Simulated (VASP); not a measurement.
# LaH3O3: electric field gradients with LDA

The system is LaH3O3.

```
La H O
1.0
     6.32500    0.00000    0.00000
    -3.16250    5.47761    0.00000
     0.00000    0.00000    3.76143
La H O
2 6 6
Direct
  0.33333 0.66667 0.30552
  0.66667 0.33333 0.80552
  0.86013 0.72515 0.37555
  0.86502 0.13987 0.37555
  0.27485 0.13498 0.37555
  0.13987 0.27485 0.87555
  0.13498 0.86013 0.87555
  0.72515 0.86502 0.87555
  0.92119 0.62026 0.28381
  0.69907 0.07881 0.28381
  0.37974 0.30093 0.28381
  0.07881 0.37974 0.78381
  0.30093 0.92119 0.78381
  0.62026 0.69907 0.78381
```

```json
{
  "Program": "VASP 6.6.1",
  "Task": "electric field gradients",
  "Functional": "LDA",
  "Potentials or basis": "VASP PAW LDA potentials, release 64 (La, H, O)",
  "Cutoff": "520 eV",
  "k mesh": "6 × 6 × 6",
  "Occupations": "gaussian, width 0.01 eV",
  "Spin": "no spin polarisation",
  "Dipole correction": "no",
  "Further INCAR settings": "ALGO = Normal; EDIFF = 1e-08; NBANDS = 45"
}
```

The pressure is 0.2 GPa, the largest force is 0.185 eV/Å and the band gap on the k mesh is 4.12 eV. The largest electric field gradient by atom is La -19.6; H +39.1; O +109.3 V/Å².

Forces in eV/Å, atoms in the order of the input:
```
La   0.000  0.000  0.007
La   0.000  0.000  0.007
H   -0.138  0.105  0.067
H    0.159  0.067  0.067
H   -0.022 -0.172  0.067
H    0.138 -0.105  0.067
H   -0.159 -0.067  0.067
H    0.022  0.172  0.067
O    0.133 -0.088 -0.069
O   -0.143 -0.071 -0.069
O    0.010  0.159 -0.069
O   -0.133  0.088 -0.069
O    0.143  0.071 -0.069
O   -0.010 -0.159 -0.069
```

Stress tensor (GPa, compression positive):
```
 0.35  0.00  0.00
 0.00  0.35  0.00
 0.00  0.00 -0.01
```

Levels at points of the mesh, in eV from the valence-band top:
```tsv
k point	band 29	band 30	band 31	band 32	band 33	band 34	band 35	band 36
(0.00, 0.00, 0.00)	-1.09	-0.54	-0.54	0.00	4.12	4.98	5.34	5.34
(0.50, 0.00, 0.00)	-1.03	-0.83	-0.45	-0.45	4.86	5.20	5.23	5.36
(0.00, 0.00, 0.50)	-0.92	-0.92	-0.67	-0.67	5.16	5.16	5.38	5.38
(0.50, 0.00, 0.50)	-0.68	-0.68	-0.48	-0.48	5.20	5.20	5.31	5.31
```

Electric field gradients, principal values (V/Å²):
```
atom    least   middle  greatest (by size)
1 La    9.797    9.797             -19.594
2 La    9.797    9.797             -19.594
 3 H  -19.302  -19.751              39.053
 4 H  -19.303  -19.750              39.054
 5 H  -19.303  -19.750              39.054
 6 H  -19.302  -19.751              39.053
 7 H  -19.303  -19.750              39.054
 8 H  -19.303  -19.750              39.054
 9 O  -44.872  -64.423             109.295
10 O  -44.870  -64.423             109.294
11 O  -44.871  -64.422             109.293
12 O  -44.872  -64.423             109.295
13 O  -44.870  -64.423             109.294
14 O  -44.871  -64.422             109.293
```

It took 3.2 min on 1 thread of Intel(R) Xeon(R) Platinum 8488C (Sapphire Rapids) (shared host), peak memory 0.3 GiB.

Caveat: without QUAD_EFG the Cq values of the log hold for a quadrupole moment of 1 mb, not for the nuclei; spin-orbit coupling is left out, which moves the levels of the heavy elements. A k mesh can miss the band edges.
